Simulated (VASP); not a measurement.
# Lu (P6_3/mmc) in VASP: a series of runs

Lu is run at these levels: PBE; tasks: single point.

All numbers are computed with VASP 6.6.1; they aren't measurements. Logs are shortened: lines on timing, memory, paths and dates and some standing lists are left out, and cuts for length are marked.

### Step 1. The cell of the first run

Symmetry: P6_3/mmc, No. 194, hexagonal system. The conventional cell has a = 3.518 Å, b = 3.518 Å, c = 5.446 Å, α = 90.00°, β = 90.00°, γ = 120.00°. Lu (site symmetry -6m2) has 12 Lu at 3.40 to 3.52 Å within 4.5 Å.

### Step 2. Single point, PBE

The input, INCAR:

```
SYSTEM = Lu
PREC = Accurate
ENCUT = 520
EDIFF = 1E-6
ISMEAR = -1
SIGMA = 0.03
LREAL = .FALSE.
LASPH = .TRUE.
NELM = 60
ALGO = Normal
ISIF = 2
LWAVE = .FALSE.
LCHARG = .FALSE.
GGA = PE
NBANDS = 32
```

The input, KPOINTS:

```
regular mesh
0
G
  12 12 7
  0 0 0
```

The input, POSCAR:

```
Lu
1.0
    3.5180521701      0.0000000000      0.0000000000
   -1.7590260851      3.0467225512      0.0000000000
    0.0000000000      0.0000000000      5.4460843400
Lu
2
Direct
    0.3333333333      0.6666666667      0.2500000000
    0.6666666667      0.3333333333      0.7500000000
```

Potentials or basis: VASP PAW PBE potentials, release 64 (Lu).

Launch:

```console
cat potpaw_PBE.64/Lu/POTCAR > POTCAR
mpirun -np 1 vasp_std > vasp.out
```

OUTCAR:

```text
SYSTEM = Lu
   PREC = Accurate
   ENCUT = 520
   EDIFF = 1E-6
   ISMEAR = -1
   LREAL = .FALSE.
   LASPH = .TRUE.
   NELM = 60
   ISIF = 2
   GGA = PE

 ion  position               nearest neighbor table
   1  0.333  0.667  0.250-   2 3.40   2 3.40   2 3.40   2 3.40   2 3.40   2 3.40
   2  0.667  0.333  0.750-   1 3.40   1 3.40   1 3.40   1 3.40   1 3.40   1 3.40

  LATTYP: Found a hexagonal cell.
 ALAT       =     3.5180521701
 C/A-ratio  =     1.5480396756

  Lattice vectors:

 A1 = (   3.5180521701,   0.0000000000,   0.0000000000)
 A2 = (  -1.7590260851,   3.0467225512,   0.0000000000)
 A3 = (   0.0000000000,   0.0000000000,   5.4460843400)

Analysis of symmetry for initial positions (statically):
=====================================================================
 Subroutine PRICEL returns:
 Original cell was already a primitive cell.

 Routine SETGRP: Setting up the symmetry group for a
 hexagonal supercell.

 Subroutine GETGRP returns: Found 24 space group operations
 (whereof 12 operations were pure point group operations)
 out of a pool of 24 trial point group operations.

The static configuration has the point symmetry D_3d.
 The point group associated with its full space group is D_6h.

Analysis of symmetry for dynamics (positions and initial velocities):
=====================================================================
 Subroutine PRICEL returns:
 Original cell was already a primitive cell.

 Routine SETGRP: Setting up the symmetry group for a
 hexagonal supercell.

 Subroutine GETGRP returns: Found 24 space group operations
 (whereof 12 operations were pure point group operations)
 out of a pool of 24 trial point group operations.

The dynamic configuration has the point symmetry D_3d.
 The point group associated with its full space group is D_6h.

 Subroutine INISYM returns: Found 24 space group operations
 (whereof 12 operations are pure point group operations),
 and found     1 'primitive' translations

----------------------------------------------------------------------------------------

                                     Primitive cell

  volume of cell :      58.3740

  direct lattice vectors                    reciprocal lattice vectors
     3.518052170  0.000000000  0.000000000     0.284248201  0.164110775  0.000000000
    -1.759026085  3.046722551  0.000000000     0.000000000  0.328221551  0.000000000
     0.000000000  0.000000000  5.446084340     0.000000000  0.000000000  0.183618163

  length of vectors
     3.518052170  3.518052170  5.446084340     0.328221551  0.328221551  0.183618163

  position of ions in fractional coordinates (direct lattice)
     0.333333333  0.666666667  0.250000000
     0.666666667  0.333333333  0.750000000

  ion indices of the primitive-cell ions
   primitive index   ion index
                 1           1
                 2           2

----------------------------------------------------------------------------------------

 KPOINTS: regular mesh

Automatic generation of k-mesh.
 Grid dimensions read from file:
 generate k-points for:   12   12    7

 Generating k-lattice:

  Cartesian coordinates                     Fractional coordinates (reciprocal lattice)
     0.023687350  0.013675898  0.000000000     0.083333333  0.000000000  0.000000000
     0.000000000  0.027351796  0.000000000     0.000000000  0.083333333  0.000000000
     0.000000000  0.000000000  0.026231166     0.000000000  0.000000000  0.142857143

  Length of vectors
     0.027351796  0.027351796  0.026231166

  Shift w.r.t. Gamma in fractional coordinates (k-lattice)
     0.000000000  0.000000000  0.000000000

 Subroutine IBZKPT returns following result:
 ===========================================

 Found     76 irreducible k-points:

 Following reciprocal coordinates:
            Coordinates               Weight
  0.000000  0.000000  0.000000      1.000000
  0.083333  0.000000  0.000000      6.000000
  0.166667  0.000000  0.000000      6.000000
  0.250000  0.000000  0.000000      6.000000
  0.333333  0.000000  0.000000      6.000000
  0.416667 -0.000000  0.000000      6.000000
[... 16 lines left out ...]
  0.250000  0.000000  0.142857     12.000000
  0.333333  0.000000  0.142857     12.000000
 [... further k-points ...]
   k-points           NKPTS =     76   k-points in BZ     NKDIM =     76   number of bands    NBANDS=     32
   number of dos      NEDOS =    301   number of ions     NIONS =      2
   total plane-waves  NPLWV =  32928
   dimension x,y,z NGX =    28 NGY =   28 NGZ =   42
   dimension x,y,z NGXF=    56 NGYF=   56 NGZF=   84
   ions per type =               2
   NGX,Y,Z   is equivalent  to a cutoff of  13.23, 13.23, 12.82 a.u.
   NGXF,Y,Z  is equivalent  to a cutoff of  26.46, 26.46, 25.64 a.u.
 SYSTEM =  Lu
   PREC   = accura    normal or accurate (medium, high low for compatibility)
   ISTART =      0    job   : 0-new  1-cont  2-samecut
   ICHARG =      2    charge: 1-file 2-atom 10-const
   ISPIN  =      1    spin polarized calculation?
   LNONCOLLINEAR =      F non collinear calculations
   LSORBIT =      F    spin-orbit coupling
   LASPH  =      T    aspherical Exc in radial PAW
   ENCUT  =  520.0 eV  38.22 Ry    6.18 a.u.   6.54  6.54 10.13*2*pi/ulx,y,z
   NELM   =     60;   NELMIN=  2; NELMDL= -5     # of ELM steps
   EDIFF  = 0.1E-05   stopping-criterion for ELM
   LREAL  =      F    real-space projection
   EDIFFG = 0.1E-04   stopping-criterion for IOM
   NSW    =      0    number of steps for IOM
   IBRION =     -1    ionic relax: 0-MD 1-quasi-New 2-CG
   NFREE  =      0    steps in history (QN), initial steepest desc. (CG)
   ISIF   =      2    stress and relaxation
   ISYM   =      2    0-nonsym 1-usesym 2-fastsym
   POTIM  = 0.5000    time-step for ionic-motion
   TEBEG  =    0.0;   TEEND  =   0.0 temperature during run
   PSTRESS=    0.0 pullay stress
   NELECT =      50.0000    total number of electrons
   NUPDOWN=      -1.0000    fix difference up-down
   EMIN   =  10.00;   EMAX   =-10.00  energy-range for DOS
   EFERMI =   0.00;   METHOD = LEGACY
   ISMEAR =    -1;   SIGMA  =   0.03  broadening in eV -4-tet -1-fermi 0-gaus
   EFERMI_NEDOS =   21; number of points for ismear=-14 and -15
   IALGO  =     38    algorithm
   IMIX   =      4    mixing-type and parameters
     AMIX     =   0.40;   BMIX     =  1.00
     AMIX_MAG =   1.60;   BMIX_MAG =  1.00
  volume/ion in A,a.u.               =      29.19       196.96
  Fermi-wavevector in a.u.,A,eV,Ry     =   1.554742  2.938036 32.888309  2.417223
  Thomas-Fermi vector in A             =   2.658784
   LORBIT       =      0    0 simple, 1 ext, 2 COOP (PROOUT), +10 PAW based schemes
   GGA     = PE    functional components
   LHFCALC =     F    Hartree Fock is set to
   AEXX    =    0.0000 exact exchange contribution
   IVDW    =     0    specifies the selected vdW correction
   LEPSILON=     F    determine dielectric tensor
   LRPA    =     F    only Hartree local field effects (RPA)
 non-spin polarized calculation
  energy-cutoff  :      520.00
  volume of cell :       58.37
 maximum number of plane-waves:      1622
 NGX is ok and might be reduce to    28

 number of electron      49.9999995 magnetization

 Free energy of the ion-electron system (eV)
  ---------------------------------------------------
  ext. energy  EPLUGINS =         0.00000000
  ---------------------------------------------------
  free energy    TOTEN  =        -9.04716104 eV

  energy without entropy =       -9.03686566  energy(sigma->0) =       -9.04201335

 E-fermi :   2.2186     XC(G=0): -10.6533

 val. band max:        2.2173943280   @ k =   0.4167  -0.0000   0.4286
 cond. band min:       2.2294343780   @ k =   0.4167  -0.0000   0.2857
 fundamental gap:      0.0120400500
 Fermi energy:         2.2185699483

 k-point     1 :       0.0000    0.0000    0.0000
  band No.  band energies     occupation
      1     -53.9871      2.00000
      2     -53.9503      2.00000
      3     -24.9347      2.00000
      4     -24.5109      2.00000
      5     -24.5109      2.00000
      6     -24.4226      2.00000
[... 24 lines left out ...]
     31       5.5964      0.00000
     32       5.5964      0.00000

 k-point     2 :       0.0833    0.0000    0.0000
  band No.  band energies     occupation
      1     -53.9855      2.00000
      2     -53.9499      2.00000
      3     -24.9237      2.00000
      4     -24.5319      2.00000
      5     -24.5184      2.00000
      6     -24.4450      2.00000
[... 24 lines left out ...]
     31       5.3644      0.00000
     32       5.4285      0.00000

 k-point     3 :       0.1667    0.0000    0.0000
  band No.  band energies     occupation
      1     -53.9811      2.00000
      2     -53.9487      2.00000
      3     -24.8920      2.00000
      4     -24.5895      2.00000
      5     -24.5382      2.00000
      6     -24.5050      2.00000
[... 24 lines left out ...]
     31       5.6612      0.00000
     32       5.7245      0.00000

 k-point     4 :       0.2500    0.0000    0.0000
  band No.  band energies     occupation
      1     -53.9749      2.00000
      2     -53.9475      2.00000
      3     -24.8440      2.00000
      4     -24.6686      2.00000
      5     -24.5840      2.00000
      6     -24.5641      2.00000
[... 24 lines left out ...]
     31       6.2353      0.00000
     32       6.4065      0.00000

 k-point     5 :       0.3333    0.0000    0.0000
  band No.  band energies     occupation
      1     -53.9680      2.00000
      2     -53.9468      2.00000
      3     -24.7872      2.00000
      4     -24.7481      2.00000
      5     -24.6599      2.00000
      6     -24.5891      2.00000
[... 584 lines left out ...]
     31       5.7649      0.00000
     32       5.8092      0.00000

 k-point    22 :       0.1667    0.0000    0.1429
  band No.  band energies     occupation
      1     -53.9795      2.00000
      2     -53.9504      2.00000
      3     -24.8733      2.00000
      4     -24.5814      2.00000
      5     -24.5330      2.00000
      6     -24.5231      2.00000
[... 24 lines left out ...]
     31       5.7934      0.00000
     32       5.9156      0.00000

 k-point    23 :       0.2500    0.0000    0.1429
  band No.  band energies     occupation
      1     -53.9735      2.00000
      2     -53.9489      2.00000
      3     -24.8381      2.00000
      4     -24.6531      2.00000
      5     -24.6025      2.00000
      6     -24.5583      2.00000
[... 24 lines left out ...]
     31       6.3240      0.00000
     32       6.3676      0.00000

 k-point    24 :       0.3333    0.0000    0.1429
  band No.  band energies     occupation
      1     -53.9669      2.00000
      2     -53.9479      2.00000
      3     -24.8178      2.00000
      4     -24.7087      2.00000
      5     -24.6717      2.00000
      6     -24.5827      2.00000
[... 24 lines left out ...]
     31       6.9356      0.00000
     32       7.1567      0.00000

 [... further k-points ...]

------------------------ aborting loop because EDIFF is reached ----------------------------------------

  FORCE on cell =-STRESS in cart. coord.  units (eV):
  Direction    XX          YY          ZZ          XY          YZ          ZX
  --------------------------------------------------------------------------------------
  -------------------------------------------------------------------------------------
  Total        0.0422263      0.0422263      0.1917755     -0.0000000     -0.0000000     -0.0000000
  in kB        1.1589738      1.1589738      5.2636153     -0.0000000     -0.0000000     -0.0000000
  external PRESSURE =       2.5271876 kB  Pullay stress =       0.0000000 kB

 VOLUME and BASIS-vectors are now :
 -----------------------------------------------------------------------------
  energy-cutoff  :      520.00
  volume of cell :       58.37
      direct lattice vectors                 reciprocal lattice vectors
     3.518052170  0.000000000  0.000000000     0.284248201  0.164110775  0.000000000
    -1.759026085  3.046722551  0.000000000     0.000000000  0.328221551  0.000000000
     0.000000000  0.000000000  5.446084340     0.000000000  0.000000000  0.183618163

 POSITION                                       TOTAL-FORCE (eV/Angst)
 -----------------------------------------------------------------------------------
     -0.00000      2.03115      1.36152         0.000000     -0.000000      0.000000
      1.75903      1.01557      4.08456        -0.000000      0.000000      0.000000
 -----------------------------------------------------------------------------------
    total drift:                                0.000000     -0.000000      0.000000

  FREE ENERGIE OF THE ION-ELECTRON SYSTEM (eV)
  ---------------------------------------------------
  free  energy   TOTEN  =        -9.0471610368 eV

  energy  without entropy=       -9.0368656560  energy(sigma->0) =       -9.04201335
```

Wall time 98 s (1 thread of Intel Xeon Platinum 8259CL at 2.50GHz (Skylake/Cascade Lake), shared host); peak memory 0.26 GiB.

Results:

| Quantity | Value |
| --- | --- |
| Free energy | -9.0472 eV |
| Pressure | 0.3 GPa |
| Band gap on the k mesh | zero (bands 25 and 26 overlap by 1.67 eV) |

Stress tensor (GPa, compression positive):
```
0.12 0.00 0.00
0.00 0.12 0.00
0.00 0.00 0.53
```

Levels at points of the mesh, in eV from the Fermi level:
```csv
k point,band 23,band 24,band 25,band 26,band 27,band 28
"(0.00, 0.00, 0.00)",-4.87,-2.36,0.72,2.16,2.16,2.68
"(0.50, 0.00, 0.00)",-2.36,-1.39,-0.82,-0.39,1.63,1.80
```

Caveat: spin-orbit coupling is left out, which moves the levels of the heavy elements.

### Step 3. Single point, PBE, non-collinear spin, zero start, spin-orbit coupling

The input, INCAR:

```
  ALGO = Normal
  EDIFF = 1E-6
  ENCUT = 600
  GGA = PE
  GGA_COMPAT = False
  ISIF = 2
  ISMEAR = -1
  KPAR = 4
  LASPH = True
  LCHARG = False
  LORBIT = 11
  LORBMOM = True
  LREAL = False
  LSORBIT = True
  LWAVE = False
  MAGMOM = 0 0 0 0 0 0
  NBANDS = 62
  NELM = 200
  PREC = Accurate
  SIGMA = 0.03
```

The input, KPOINTS:

```
k-points
0
Gamma
  12 12 7
```

POSCAR is that of step 2.

Potentials or basis: VASP PAW PBE potentials, release 64 (Lu).

Launch:

```console
cat potpaw_PBE.64/Lu/POTCAR > POTCAR
mpirun -np 4 vasp_ncl > vasp.out
```

OUTCAR:

```text
EDIFF = 1E-6
   ENCUT = 600
   GGA = PE
   ISIF = 2
   ISMEAR = -1
   LASPH = True
   LORBIT = 11
   LREAL = False
   LSORBIT = True
   NELM = 200
   PREC = Accurate

 ion  position               nearest neighbor table
   1  0.333  0.667  0.250-   2 3.40   2 3.40   2 3.40   2 3.40   2 3.40   2 3.40
   2  0.667  0.333  0.750-   1 3.40   1 3.40   1 3.40   1 3.40   1 3.40   1 3.40

  LATTYP: Found a hexagonal cell.
 ALAT       =     3.5180521701
 C/A-ratio  =     1.5480396756

  Lattice vectors:

[... 1859 lines left out ...]
     0.0000000    -0.0006252     0.0000000     0.0000000     0.0000000    -0.0006252    -0.0037820
    -0.0006252     0.0000000    -0.0010644     0.0000000    -0.0010644    -0.0016784    -0.0006338
     0.0000000    -0.0010644     0.0000000    -0.0025909    -0.0004260    -0.0010644     0.0000000
     0.0000000     0.0000000    -0.0025909     0.0000000    -0.0025909     0.0000000     0.0000000
     0.0000000    -0.0010644    -0.0004260    -0.0025909     0.0000000    -0.0010644     0.0000000
    -0.0006252    -0.0016784    -0.0010644     0.0000000    -0.0010644     0.0000000    -0.0006338
    -0.0037820    -0.0006338     0.0000000     0.0000000     0.0000000    -0.0006338     0.0000000

 total charge

# of ion       s       p       d       f       tot
--------------------------------------------------
    1        2.354   6.053   0.784  13.952  23.144
    2        2.354   6.053   0.784  13.952  23.144
--------------------------------------------------
tot          4.709  12.106   1.568  27.905  46.287

 magnetization (x)

# of ion       s       p       d       f       tot
--------------------------------------------------
    1        0.000  -0.000   0.000   0.000  -0.000
    2        0.000  -0.000   0.000   0.000  -0.000
--------------------------------------------------
tot          0.000  -0.000   0.000   0.000  -0.000

 magnetization (y)

# of ion       s       p       d       f       tot
--------------------------------------------------
    1        0.000   0.000   0.000  -0.000   0.000
    2       -0.000   0.000   0.000  -0.000   0.000
--------------------------------------------------
tot          0.000   0.000   0.000  -0.000   0.000

 magnetization (z)

# of ion       s       p       d       f       tot
--------------------------------------------------
    1        0.000   0.000   0.000   0.000   0.000
    2        0.000   0.000   0.000   0.000   0.000
--------------------------------------------------
tot          0.000   0.000   0.000   0.000   0.000
```

stdout:

```text
POSCAR found type information on POSCAR Lu
 POSCAR found :  1 types and       2 ions
 scaLAPACK will be used
 LDA part: xc-table for (Slater+PW92), standard interpolation
 POSCAR, INCAR and KPOINTS ok, starting setup
 FFT: planning ... GRIDC
 FFT: planning ... GRID_SOFT
 FFT: planning ... GRID
 WAVECAR not read
 entering main loop
```

Wall time 5 min (4 MPI ranks of Oxide Virtual Turin-like, shared host); peak memory 0.64 GiB.

Results:

```
Free energy                                           : -10.4968 eV
Pressure                                              : 0.0 GPa
Net moment                                            : 0.00 μB per cell
Valence electrons inside the program's atomic spheres : Lu 23.14
```

Stress tensor (GPa, compression positive):
```
-0.17  0.00  0.00
 0.00 -0.17  0.00
 0.00  0.00  0.26
```

Moments on the atoms (μB; x, y, z):
```
Lu  0.00 0.00 0.00
Lu  0.00 0.00 0.00
```
